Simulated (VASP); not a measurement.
# PtSe (F-43m) in VASP: further runs, part 3 of 3

VASP 6.6.1. The steps go on from the part before.

**6. Elastic constants, PBE**

Input file INCAR:

```
SYSTEM = PtSe
PREC = Accurate
ENCUT = 600
EDIFF = 1E-8
ISMEAR = -1
SIGMA = 0.05
LREAL = .FALSE.
LASPH = .TRUE.
NELM = 60
ALGO = Normal
ISIF = 3
LWAVE = .FALSE.
LCHARG = .FALSE.
GGA = PE
IBRION = 6
NFREE = 2
POTIM = 0.015
NSW = 1
```

Input file KPOINTS:

```
Automatic mesh
0
G
  6 6 6
  0 0 0
```

Input file POSCAR:

```
PtSe
1.0
    0.0000000000      3.0374472300      3.0374472300
    3.0374472300      0.0000000000      3.0374472300
    3.0374472300      3.0374472300      0.0000000000
Pt Se
1 1
Direct
    0.0000000000      0.0000000000      0.0000000000
    0.2500000000      0.2500000000      0.2500000000
```

Potentials or basis: VASP PAW PBE potentials, release 64 (Pt, Se).

Command:

```
cat potpaw_PBE.64/Pt/POTCAR potpaw_PBE.64/Se/POTCAR > POTCAR
mpirun -np 1 vasp_std > vasp.out
```

OUTCAR:

```text
SYSTEM = PtSe
   PREC = Accurate
   ENCUT = 600
   EDIFF = 1E-8
   ISMEAR = -1
   LREAL = .FALSE.
   LASPH = .TRUE.
   NELM = 60
   ISIF = 3
   GGA = PE
   IBRION = 6
   NFREE = 2
   POTIM = 0.015
   NSW = 1

 ion  position               nearest neighbor table
   1  0.000  0.000  0.000-   2 2.63   2 2.63   2 2.63   2 2.63
   2  0.250  0.250  0.250-   1 2.63   1 2.63   1 2.63   1 2.63

  LATTYP: Found a face centered cubic cell.
 ALAT       =     6.0748944600

  Lattice vectors:

 A1 = (   0.0000000000,   3.0374472300,   3.0374472300)
 A2 = (   3.0374472300,   0.0000000000,   3.0374472300)
 A3 = (   3.0374472300,   3.0374472300,   0.0000000000)

Analysis of symmetry for initial positions (statically):
=====================================================================
 Subroutine PRICEL returns:
 Original cell was already a primitive cell.

 Routine SETGRP: Setting up the symmetry group for a
 face centered cubic supercell.

 Subroutine GETGRP returns: Found 24 space group operations
 (whereof 24 operations were pure point group operations)
 out of a pool of 48 trial point group operations.

The static configuration has the point symmetry T_d .

Analysis of symmetry for dynamics (positions and initial velocities):
=====================================================================
 Subroutine PRICEL returns:
 Original cell was already a primitive cell.

 Routine SETGRP: Setting up the symmetry group for a
 face centered cubic supercell.

 Subroutine GETGRP returns: Found 24 space group operations
 (whereof 24 operations were pure point group operations)
 out of a pool of 48 trial point group operations.

The dynamic configuration has the point symmetry T_d .

 Subroutine INISYM returns: Found 24 space group operations
 (whereof 24 operations are pure point group operations),
 and found     1 'primitive' translations

----------------------------------------------------------------------------------------

                                     Primitive cell

  volume of cell :      56.0475

  direct lattice vectors                    reciprocal lattice vectors
     0.000000000  3.037447230  3.037447230    -0.164611913  0.164611913  0.164611913
     3.037447230  0.000000000  3.037447230     0.164611913 -0.164611913  0.164611913
     3.037447230  3.037447230  0.000000000     0.164611913  0.164611913 -0.164611913

  length of vectors
     4.295599068  4.295599068  4.295599068     0.285116197  0.285116197  0.285116197

  position of ions in fractional coordinates (direct lattice)
     0.000000000  0.000000000  0.000000000
     0.250000000  0.250000000  0.250000000

  ion indices of the primitive-cell ions
   primitive index   ion index
[... 294 lines left out ...]
--------------------------------------- Ionic step       17  -------------------------------------------

 number of electron      15.9999999 magnetization

 Free energy of the ion-electron system (eV)
  ---------------------------------------------------
  ext. energy  EPLUGINS =         0.00000000
  ---------------------------------------------------
  free energy    TOTEN  =        -9.13700636 eV

  energy without entropy =       -9.11695220  energy(sigma->0) =       -9.12697928

 E-fermi :   2.9887     XC(G=0):  -9.1329

 val. band max:        2.9717841767   @ k =   0.0000  -0.3333   0.3333
 cond. band min:       3.0337609916   @ k =   0.1667   0.1667   0.0000
 fundamental gap:      0.0619768149
 Fermi energy:         2.9886596276

 k-point     1 :       0.0000    0.0000    0.0000
  band No.  band energies     occupation
      1     -10.6262      2.00000
      2      -1.3713      2.00000
      3      -1.3455      2.00000
      4      -1.3191      2.00000
      5       0.8758      2.00000
      6       0.8763      2.00000
      7       3.3212      0.00258
      8       4.6447      0.00000
      9       4.6666      0.00000
     10       4.6853      0.00000
     11       9.5704      0.00000
     12       9.5713      0.00000
[... 331 lines left out ...]
 k-point    24 :       0.0000    0.5000    0.1667
  band No.  band energies     occupation
      1     -10.1650      2.00000
      2      -1.7940      2.00000
      3      -1.1102      2.00000
      4      -0.9927      2.00000
      5       0.8511      2.00000
      6       0.9952      2.00000
      7       1.2440      2.00000
      8       2.9102      1.65555
      9       3.1803      0.04237
     10       6.3783      0.00000
     11       9.3025      0.00000
     12      10.5633      0.00000

 [... further k-points ...]
[... 5 lines left out ...]
  --------------------------------------------------------------------------------------
  -------------------------------------------------------------------------------------
  Total       -3.9010192     -3.9012419     -3.9012419      0.0000000     -0.0051623      0.0000000
  in kB     -111.5147838   -111.5211493   -111.5211493      0.0000000     -0.1475695      0.0000000
  external PRESSURE =    -111.5190275 kB  Pullay stress =       0.0000000 kB
[... 17 lines left out ...]
  FREE ENERGIE OF THE ION-ELECTRON SYSTEM (eV)
  ---------------------------------------------------
  free  energy   TOTEN  =        -9.1370063614 eV

  energy  without entropy=       -9.1169521993  energy(sigma->0) =       -9.12697928

 INTERNAL STRAIN TENSORS FROM STRAINED CELLS
 ============================================

 INTERNAL STRAIN TENSOR FOR ION    1 for displacements in x,y,z  (eV/Angst):
          X           Y           Z          XY          YZ          ZX
  --------------------------------------------------------------------------------
  x    -0.00000     0.00000     0.00000    -0.00000    -0.35037    -0.00000
  y     0.00000     0.00000     0.00000    -0.00000    -0.00000    -0.35030
  z     0.00000     0.00000     0.00000    -0.34981    -0.00000    -0.00000

 INTERNAL STRAIN TENSORS FROM DISPLACED ATOMS
 ============================================

 INTERNAL STRAIN TENSOR FOR ION    1 for displacements in x,y,z  (eV/Angst):
          X           Y           Z          XY          YZ          ZX
  --------------------------------------------------------------------------------
  x     0.00000     0.00000     0.00000     0.00000    -0.34745     0.00000
  y     0.00000     0.00000     0.00000     0.00000     0.00000    -0.34745
  z     0.00000     0.00000     0.00000    -0.34745     0.00000     0.00000

 INTERNAL STRAIN TENSOR FOR ION    2 for displacements in x,y,z  (eV/Angst):
          X           Y           Z          XY          YZ          ZX
  --------------------------------------------------------------------------------
  x    -0.00000    -0.00000    -0.00000     0.00000     0.34322     0.00000
  y     0.00000    -0.00000     0.00000     0.00000     0.00000     0.34322
  z    -0.00000    -0.00000    -0.00000     0.34322     0.00000     0.00000

 Eigenvectors and eigenvalues of the dynamical matrix
 ----------------------------------------------------

   1 f  =    3.001300 THz    18.857727 2PiTHz  100.112606 cm-1    12.412376 meV
             X         Y         Z           dx          dy          dz
      0.000000  0.000000  0.000000    -0.536869    0.000000    0.000000
      1.518724  1.518724  1.518724     0.843666    0.000000    0.000000
[... 21 lines left out ...]
   6 f/i=    0.000314 THz     0.001974 2PiTHz    0.010477 cm-1     0.001299 meV
             X         Y         Z           dx          dy          dz
      0.000000  0.000000  0.000000    -0.843666    0.000000    0.000000
      1.518724  1.518724  1.518724    -0.536869    0.000000    0.000000

--------------------------------------------------------------------------------------------------------

 ELASTIC MODULI CONTR FROM IONIC RELAXATION (kBar)
 Direction    XX          YY          ZZ          XY          YZ          ZX
 --------------------------------------------------------------------------------
 XX          -0.0000     -0.0000     -0.0000      0.0000      0.0000     -0.0000
 YY          -0.0000     -0.0000     -0.0000      0.0000      0.0000      0.0000
 ZZ          -0.0000     -0.0000     -0.0000      0.0000      0.0000     -0.0000
 XY           0.0000      0.0000      0.0000     -1.6454      0.0000      0.0000
 YZ           0.0000      0.0000      0.0000      0.0000     -1.6454      0.0000
 ZX          -0.0000      0.0000     -0.0000      0.0000      0.0000     -1.6454
 --------------------------------------------------------------------------------

 TOTAL ELASTIC MODULI (kBar)
 Direction    XX          YY          ZZ          XY          YZ          ZX
 --------------------------------------------------------------------------------
 XX         521.1756    322.0990    322.0990      0.0000      0.0000     -0.0000
 YY         322.0990    521.1756    322.0990     -0.0000     -0.0000      0.0000
 ZZ         322.0990    322.0990    521.1756      0.0000     -0.0000      0.0000
 XY           0.0000     -0.0000      0.0000     46.8181      0.0000      0.0000
 YZ           0.0000     -0.0000     -0.0000      0.0000     46.8181     -0.0000
 ZX          -0.0000      0.0000      0.0000      0.0000     -0.0000     46.8181
 --------------------------------------------------------------------------------
```

OSZICAR:

```text
N       E                     dE             d eps       ncg     rms          rms(c)
DAV:   1     0.807963521364E+02    0.80796E+02   -0.75972E+03   392   0.127E+03
DAV:   2    -0.566937814057E+01   -0.86466E+02   -0.79694E+02   464   0.212E+02
DAV:   3    -0.929943692559E+01   -0.36301E+01   -0.35534E+01   460   0.461E+01
[... 215 lines left out ...]
DAV:   3    -0.913700183980E+01   -0.60944E-07   -0.12529E-04  1192   0.935E-02    0.448E-02
DAV:   4    -0.913700599846E+01   -0.41587E-05   -0.13080E-05  1356   0.316E-02    0.105E-02
DAV:   5    -0.913700631943E+01   -0.32096E-06   -0.17153E-06  1292   0.121E-02    0.382E-03
DAV:   6    -0.913700634580E+01   -0.26371E-07   -0.29476E-07  1352   0.476E-03    0.765E-04
DAV:   7    -0.913700636038E+01   -0.14580E-07   -0.33735E-08  1284   0.142E-03    0.305E-04
DAV:   8    -0.913700636138E+01   -0.10011E-08   -0.23468E-09   836   0.381E-04
  17 F= -.91370064E+01 E0= -.91269793E+01  d E =-.200542E-01
```

Wall time 11 min (1 thread of Intel Xeon Platinum 8488C (Sapphire Rapids), shared host); peak memory 0.28 GiB.

Results:

```yaml
Elastic_constants_C11_C12_C44: 41, 21, 5 GPa
Voigt_bulk_modulus: 28 GPa
Highest_phonon_frequency_at_Γ_LO-TO_splitting_left_out: 100 cm⁻¹
```

Phonon frequencies in cm⁻¹ (negative: imaginary):
```
              q point        frequencies
(0.000, 0.000, 0.000)  0 0 0 100 100 100
```

Elastic tensor in Voigt notation (GPa, in the Cartesian axes of the cell as first typed):
```
41 21 21  0  0  0
21 41 21  0  0  0
21 21 41  0  0  0
 0  0  0  5  0  0
 0  0  0  0  5  0
 0  0  0  0  0  5
```

Clamped-ion elastic tensor (GPa):
```
41 21 21  0  0  0
21 41 21  0  0  0
21 21 41  0  0  0
 0  0  0  5  0  0
 0  0  0  0  5  0
 0  0  0  0  0  5
```

Note on the elastic constants: the cell is under a tension of 11.2 GPa (a pressure of −11.2 GPa), the mean of the first three numbers on OUTCAR's first "in kB" line. That line isn't among those quoted here. By the convention of its IBRION = 6 tables, VASP leaves the pressure out of the nine constants of the upper-left block (C11, C12, …, C33). The slopes of stress against strain, which give the moduli and decide stability, include it. So 11.2 GPa was taken from those nine, and the others, such as C44, are unchanged. That makes C11 41 GPa in place of 52, and the Voigt bulk modulus 28 GPa in place of 39. The table in the OUTCAR excerpt is as VASP printed it.

Caveat: the cell is under stress, which shifts elastic constants; spin-orbit coupling is left out, which moves the levels of the heavy elements.

**7. Summary**

```csv
task,level,spin,U,k mesh,cutoff (eV),smearing,ions in elastic constants,gap on the mesh (eV),pressure (GPa),moment (μB)
single point,PBE+U,"collinear, zero start",Pt d U = 4.0 eV,5 × 5 × 5,520,gaussian 0.05 eV,-,none,-11.9,0.00
single point,PBE+U,"collinear, ferromagnetic start",Pt d U = 2.0 eV,5 × 5 × 5,520,gaussian 0.05 eV,-,none,-11.3,0.01
vibrations by perturbation theory,PBE,off,-,8 × 8 × 8,520,fermi-dirac 0.05 eV,-,-,-,-
vibrations by perturbation theory,PBEsol,off,-,8 × 8 × 8,520,fermi-dirac 0.05 eV,-,-,-,-
elastic constants,PBE,off,-,6 × 6 × 6,600,fermi-dirac 0.05 eV,relaxed,-,-,-
```

Alike in all rows: potentials or basis VASP PAW PBE potentials, release 64 (Pt, Se); cell as given.

Caveats: spin-orbit coupling is left out, which moves the levels of the heavy elements; the cell wasn't relaxed at this level first, which shifts response properties (some runs); the PAW data sets were made with another functional, which shifts forces and pressure a little (some runs); the cell is under stress, which shifts elastic constants (some runs).

Absolute energies hang on the potentials; compare differences alone.
